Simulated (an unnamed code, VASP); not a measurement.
## One calculation of GaP, two programs

The input POSCAR:

```
GaP
1.0
    0.0000000000      2.7252500000      2.7252500000
    2.7252500000      0.0000000000      2.7252500000
    2.7252500000      2.7252500000      0.0000000000
Ga P
1 1
Direct
    0.0000000000      0.0000000000      0.0000000000
    0.7500000000      0.7500000000      0.7500000000
```

The input INCAR.step1:

```
  PREC = Accurate
  ENCUT = 520
  EDIFF = 1E-5
  ISMEAR = -1
  SIGMA = 0.05
  LREAL = False
  LASPH = True
  NELM = 100
  ALGO = Normal
  ISIF = 2
  LWAVE = True
  NBANDS = 16
  GGA = PE
```

Contents of INCAR.step2:

```
  PREC = Accurate
  ENCUT = 520
  EDIFF = 1E-7
  ISMEAR = -1
  SIGMA = 0.05
  LREAL = False
  LASPH = True
  NELM = 100
  ALGO = Normal
  ISIF = 2
  LWAVE = False
  LCHARG = True
  GGA = B3
  LHFCALC = True
  AEXX = 0.2
  AGGAX = 0.72
  AGGAC = 0.81
  ALDAC = 0.19
  PRECFOCK = Normal
  LELF = True
  LVHAR = True
  NBANDS = 16
  ISTART = 1
```

KPOINTS

```
Automatic mesh
0
Gamma
  4 4 4
```

Contents of input.yaml:

```yaml
crystal:
  lattice:
    - [0.0, 2.72525, 2.72525]
    - [2.72525, 0.0, 2.72525]
    - [2.72525, 2.72525, 0.0]
  atoms:
    - { symbol: Ga, position: [0.0, 0.0, 0.0] }
    - { symbol: P, position: [0.75, 0.75, 0.75] }
hamiltonian:
  xc: b3lyp
  pseudopotentials: { kind: paw }
kpoints:
  mp_grid: { grid: [4, 4, 4] }
scf:
  occupations: { method: fermi_dirac, width: 0.05 }
output:
  forces: true
  stress: true
  eigenvalues: true
```

Alike in both runs: task single point; functional B3LYP; k mesh 4 × 4 × 4; occupations fermi-dirac, width 0.05 eV; no spin polarisation.

|  | VASP | unnamed code |
| --- | --- | --- |
| version | VASP 6.6.1 | unnamed code |
| potentials or method | VASP PAW PBE potentials, release 64 (Ga_d, P) | unnamed-code PAW |
| plane-wave cutoff (eV) | 520 | 420 |
| valence electrons in the cell | 18 | 18 |

The unnamed code gave:

```
gap on the k mesh at the Fermi level (eV) : 2.90
least direct gap on the mesh (eV)         : 3.07
pressure (GPa)                            : 4.2
```

Task: What did VASP give for the same quantities?

Result: gap on the k mesh at the Fermi level (eV): 2.94; least direct gap on the mesh (eV): 3.12; pressure (GPa): 4.1.

VASP's potentials were made for PBE, not for B3LYP. The functional is the same, so the differences come from potentials, cutoffs and numerics.

The k mesh is coarse, so the values compare programs but aren't converged.

Run times:

|  | VASP | unnamed code |
| --- | --- | --- |
| wall time | not given | 6.3 s |
| run on | 1 core | 2 threads |
| processor | Intel Xeon Platinum 8375C (Ice Lake) | AMD EPYC 7B13 (Zen 3) |
| launch command | `mpirun -np 1 vasp_std > vasp.out` | `dft run input.yaml --threads 2 --pin off --max-ram 5632MiB --backend cpu --events-out ev --progress --plain --runs-dir out` |

Each run was timed once on a shared host, so it is rough. A time includes anything else that the run computed. The unnamed code was a development build. These times show the scale of the cost.
